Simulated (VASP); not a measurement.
# Ta3Ag (Pm-3m) in VASP: notebook

Ta3Ag is run at these levels: LDA; tasks: relaxation of cell and atoms, single point.

All numbers are computed with VASP 6.6.1; they aren't measurements. Logs are shortened: lines on timing, memory, paths and dates and some standing lists are left out, and cuts for length are marked.

### Step 1. The cell of the first run

The structure is cubic, space group Pm-3m (No. 221). The conventional cell has a = 4.067 Å, b = 4.067 Å, c = 4.067 Å, α = 90.00°, β = 90.00°, γ = 90.00°. Ta (site symmetry 4/mmm) has 8 Ta at 2.88 Å and 4 Ag at 2.88 Å within 3.8 Å. Ag (site symmetry m-3m) has 12 Ta at 2.88 Å within 3.8 Å.

### Step 2. Relaxation of cell and atoms, LDA

File INCAR:

```
ALGO = Normal
EDIFF = 1E-7
EDIFFG = -0.01
ENCUT = 500
GGA_COMPAT = F
IBRION = 2
ISIF = 3
ISMEAR = -1
LASPH = T
LCHARG = F
LREAL = F
LWAVE = F
NELM = 120
NELMIN = 4
NSW = 80
PREC = Accurate
SIGMA = 0.05
```

File KPOINTS:

```
k-points
0
Gamma
  6 6 6
```

File POSCAR:

```
Ta3Ag
1.0
    4.0667413402      0.0000000000      0.0000000000
    0.0000000000      4.0667413402      0.0000000000
    0.0000000000      0.0000000000      4.0667413402
Ta Ag
3 1
Direct
    0.0000000000      0.0000000000      0.0000000000
    0.0000000000      0.5000000000      0.5000000000
    0.5000000000      0.0000000000      0.5000000000
    0.5000000000      0.5000000000      0.0000000000
```

Potentials or basis: VASP PAW LDA potentials, release 64 (Ta_pv, Ag).

The run is started by

```sh
$ cat potpaw_LDA.64/Ta_pv/POTCAR potpaw_LDA.64/Ag/POTCAR > POTCAR
$ mpirun -np 1 vasp_std > vasp.out
```

OUTCAR:

```text
EDIFF = 1E-7
   EDIFFG = -0.01
   ENCUT = 500
   IBRION = 2
   ISIF = 3
   ISMEAR = -1
   LASPH = T
   LREAL = F
   NELM = 120
   NELMIN = 4
   NSW = 80
   PREC = Accurate

 ion  position               nearest neighbor table
   1  0.000  0.000  0.000-   2 2.88   3 2.88   4 2.88   2 2.88   3 2.88   2 2.88   4 2.88   2 2.88
                             3 2.88   4 2.88   3 2.88   4 2.88
   2  0.000  0.500  0.500-   1 2.88   3 2.88   4 2.88   1 2.88   4 2.88   1 2.88   3 2.88   1 2.88
                             3 2.88   4 2.88   4 2.88   3 2.88
   3  0.500  0.000  0.500-   1 2.88   2 2.88   4 2.88   1 2.88   4 2.88   2 2.88   4 2.88   4 2.88
                             1 2.88   2 2.88   1 2.88   2 2.88
   4  0.500  0.500  0.000-   1 2.88   2 2.88   3 2.88   2 2.88   3 2.88   1 2.88   3 2.88   3 2.88
                             1 2.88   2 2.88   2 2.88   1 2.88

  LATTYP: Found a simple cubic cell.
 ALAT       =     4.0667413402

  Lattice vectors:

 A1 = (   4.0667413402,   0.0000000000,   0.0000000000)
 A2 = (   0.0000000000,   4.0667413402,   0.0000000000)
 A3 = (   0.0000000000,   0.0000000000,   4.0667413402)

Analysis of symmetry for initial positions (statically):
=====================================================================
 Subroutine PRICEL returns:
 Original cell was already a primitive cell.

 Routine SETGRP: Setting up the symmetry group for a
 simple cubic supercell.

 Subroutine GETGRP returns: Found 48 space group operations
 (whereof 16 operations were pure point group operations)
 out of a pool of 48 trial point group operations.

The static configuration has the point symmetry D_4h.
 The point group associated with its full space group is O_h .

Analysis of symmetry for dynamics (positions and initial velocities):
=====================================================================
 Subroutine PRICEL returns:
 Original cell was already a primitive cell.

 Routine SETGRP: Setting up the symmetry group for a
 simple cubic supercell.

 Subroutine GETGRP returns: Found 48 space group operations
 (whereof 16 operations were pure point group operations)
 out of a pool of 48 trial point group operations.

The dynamic configuration has the point symmetry D_4h.
 The point group associated with its full space group is O_h .

 Subroutine INISYM returns: Found 48 space group operations
 (whereof 16 operations are pure point group operations),
 and found     1 'primitive' translations

----------------------------------------------------------------------------------------

                                     Primitive cell

  volume of cell :      67.2573

  direct lattice vectors                    reciprocal lattice vectors
     4.066741340  0.000000000  0.000000000     0.245897124  0.000000000  0.000000000
     0.000000000  4.066741340  0.000000000     0.000000000  0.245897124  0.000000000
     0.000000000  0.000000000  4.066741340     0.000000000  0.000000000  0.245897124

  length of vectors
     4.066741340  4.066741340  4.066741340     0.245897124  0.245897124  0.245897124

  position of ions in fractional coordinates (direct lattice)
     0.000000000  0.000000000  0.000000000
     0.000000000  0.500000000  0.500000000
     0.500000000  0.000000000  0.500000000
     0.500000000  0.500000000  0.000000000

  ion indices of the primitive-cell ions
   primitive index   ion index
                 1           1
                 2           2
                 3           3
                 4           4

----------------------------------------------------------------------------------------

 KPOINTS: k-points

Automatic generation of k-mesh.
 Grid dimensions read from file:
 generate k-points for:    6    6    6

 Generating k-lattice:

  Cartesian coordinates                     Fractional coordinates (reciprocal lattice)
     0.040982854  0.000000000  0.000000000     0.166666667  0.000000000  0.000000000
     0.000000000  0.040982854  0.000000000     0.000000000  0.166666667  0.000000000
     0.000000000  0.000000000  0.040982854     0.000000000  0.000000000  0.166666667

  Length of vectors
     0.040982854  0.040982854  0.040982854

  Shift w.r.t. Gamma in fractional coordinates (k-lattice)
     0.000000000  0.000000000  0.000000000

 Subroutine IBZKPT returns following result:
 ===========================================

 Found     20 irreducible k-points:

 Following reciprocal coordinates:
            Coordinates               Weight
  0.000000  0.000000  0.000000      1.000000
  0.166667  0.000000  0.000000      6.000000
  0.333333  0.000000  0.000000      6.000000
  0.500000  0.000000  0.000000      3.000000
  0.166667  0.166667  0.000000     12.000000
  0.333333  0.166667  0.000000     24.000000
[... 12 lines left out ...]
  0.500000  0.500000  0.333333      6.000000
  0.500000  0.500000  0.500000      1.000000
   k-points           NKPTS =     20   k-points in BZ     NKDIM =     20   number of bands    NBANDS=     26
   number of dos      NEDOS =    301   number of ions     NIONS =      4
   total plane-waves  NPLWV =  27000
   dimension x,y,z NGX =    30 NGY =   30 NGZ =   30
   dimension x,y,z NGXF=    60 NGYF=   60 NGZF=   60
   ions per type =               3   1
   NGX,Y,Z   is equivalent  to a cutoff of  12.26, 12.26, 12.26 a.u.
   NGXF,Y,Z  is equivalent  to a cutoff of  24.53, 24.53, 24.53 a.u.
 SYSTEM =  unknown system
   PREC   = accura    normal or accurate (medium, high low for compatibility)
   ISTART =      0    job   : 0-new  1-cont  2-samecut
   ICHARG =      2    charge: 1-file 2-atom 10-const
   ISPIN  =      1    spin polarized calculation?
   LNONCOLLINEAR =      F non collinear calculations
   LSORBIT =      F    spin-orbit coupling
   LASPH  =      T    aspherical Exc in radial PAW
   ENCUT  =  500.0 eV  36.75 Ry    6.06 a.u.   7.41  7.41  7.41*2*pi/ulx,y,z
   NELM   =    120;   NELMIN=  4; NELMDL= -5     # of ELM steps
   EDIFF  = 0.1E-06   stopping-criterion for ELM
   LREAL  =      F    real-space projection
   EDIFFG = -.1E-01   stopping-criterion for IOM
   NSW    =     80    number of steps for IOM
   IBRION =      2    ionic relax: 0-MD 1-quasi-New 2-CG
   NFREE  =      1    steps in history (QN), initial steepest desc. (CG)
   ISIF   =      3    stress and relaxation
   ISYM   =      2    0-nonsym 1-usesym 2-fastsym
   POTIM  = 0.5000    time-step for ionic-motion
   TEBEG  =    0.0;   TEEND  =   0.0 temperature during run
   PSTRESS=    0.0 pullay stress
   NELECT =      44.0000    total number of electrons
   NUPDOWN=      -1.0000    fix difference up-down
   EMIN   =  10.00;   EMAX   =-10.00  energy-range for DOS
   EFERMI =   0.00;   METHOD = LEGACY
   ISMEAR =    -1;   SIGMA  =   0.05  broadening in eV -4-tet -1-fermi 0-gaus
   EFERMI_NEDOS =   21; number of points for ismear=-14 and -15
   IALGO  =     38    algorithm
   IMIX   =      4    mixing-type and parameters
     AMIX     =   0.40;   BMIX     =  1.00
     AMIX_MAG =   1.60;   BMIX_MAG =  1.00
  volume/ion in A,a.u.               =      16.81       113.47
  Fermi-wavevector in a.u.,A,eV,Ry     =   1.421169  2.685621 27.479991  2.019722
  Thomas-Fermi vector in A             =   2.542007
   LORBIT       =      0    0 simple, 1 ext, 2 COOP (PROOUT), +10 PAW based schemes
   GGA     = CA    functional components
   LHFCALC =     F    Hartree Fock is set to
   AEXX    =    0.0000 exact exchange contribution
   IVDW    =     0    specifies the selected vdW correction
   LEPSILON=     F    determine dielectric tensor
   LRPA    =     F    only Hartree local field effects (RPA)
 conjugate gradient relaxation of ions
 non-spin polarized calculation
  energy-cutoff  :      500.00
  volume of cell :       67.26
 maximum number of plane-waves:      1743
 NGX is ok and might be reduce to    30

--------------------------------------- Ionic step        1  -------------------------------------------

 number of electron      44.0000004 magnetization

 Free energy of the ion-electron system (eV)
  ---------------------------------------------------
  ext. energy  EPLUGINS =         0.00000000
  ---------------------------------------------------
  free energy    TOTEN  =       -41.28900613 eV

  energy without entropy =      -41.24969814  energy(sigma->0) =      -41.26935213

------------------------ aborting loop because EDIFF is reached ----------------------------------------

  FORCE on cell =-STRESS in cart. coord.  units (eV):
  Direction    XX          YY          ZZ          XY          YZ          ZX
  --------------------------------------------------------------------------------------
  -------------------------------------------------------------------------------------
  Total        0.7636535      0.7636535      0.7636535     -0.0000000     -0.0000000      0.0000000
  in kB       18.1914483     18.1914483     18.1914483     -0.0000000     -0.0000000      0.0000000
  external PRESSURE =      18.1914483 kB  Pullay stress =       0.0000000 kB
[... 61 lines left out ...]
  energy  without entropy=      -41.2380779296  energy(sigma->0) =      -41.25756364

--------------------------------------- Ionic step        3  -------------------------------------------

 number of electron      44.0000013 magnetization

 Free energy of the ion-electron system (eV)
  ---------------------------------------------------
  ext. energy  EPLUGINS =         0.00000000
  ---------------------------------------------------
  free energy    TOTEN  =       -41.29231330 eV

  energy without entropy =      -41.25309701  energy(sigma->0) =      -41.27270516

 E-fermi :   6.9603     XC(G=0): -13.0179

 val. band max:        6.9328820788   @ k =   0.5000   0.1667   0.1667
 cond. band min:       6.9662867785   @ k =   0.5000   0.3333   0.3333
 fundamental gap:      0.0334046997
 Fermi energy:         6.9603251337

 k-point     1 :       0.0000    0.0000    0.0000
  band No.  band energies     occupation
      1     -27.4164      2.00000
      2     -27.4164      2.00000
      3     -27.4164      2.00000
      4     -26.8537      2.00000
      5     -26.8537      2.00000
      6     -26.8537      2.00000
[... 600 lines left out ...]
  FREE ENERGIE OF THE ION-ELECTRON SYSTEM (eV)
  ---------------------------------------------------
  free  energy   TOTEN  =       -41.2923133009 eV

  energy  without entropy=      -41.2530970131  energy(sigma->0) =      -41.27270516

 reached required accuracy - stopping structural energy minimisation
```

Wall time 64 s (1 thread of Intel Xeon 8481C, shared host); peak memory 0.17 GiB.

What came out:

- Free energy: -41.2923 eV
- Relaxed volume: 16.96 Å³/atom
- Relaxed cell: a = 4.079 Å, b = 4.079 Å, c = 4.079 Å, α = 90.00°, β = 90.00°, γ = 90.00°
- Space group after relaxing (to 0.1 Å): Pm-3m (No. 221)
- Energy gained by relaxing: 0.8 meV/atom
- Ionic steps: 3
- Pressure after relaxing: 0.0 GPa
- Band gap on the k mesh: zero (bands 22 and 23 overlap by 2.96 eV)

Step by step:
```tsv
step	energy change (eV)	largest force (eV/Å)	pressure (GPa)	volume (Å³)
1	0.0000	0.0000	1.82	67.26
2	0.0120	0.0000	-3.73	69.13
3	-0.0033	0.0000	-0.03	67.85
```

Final structure:
```
Ta Ag
1.0
     4.07859    0.00000    0.00000
     0.00000    4.07859    0.00000
     0.00000    0.00000    4.07859
Ta Ag
3 1
Direct
  0.00000 0.00000 0.00000
  0.00000 0.50000 0.50000
  0.50000 0.00000 0.50000
  0.50000 0.50000 0.00000
```

Caveat: spin-orbit coupling is left out, which moves the levels of the heavy elements.

[end of part 1 of 2]

The gap in the log of VASP goes by the Fermi energy; the results here count the filled bands.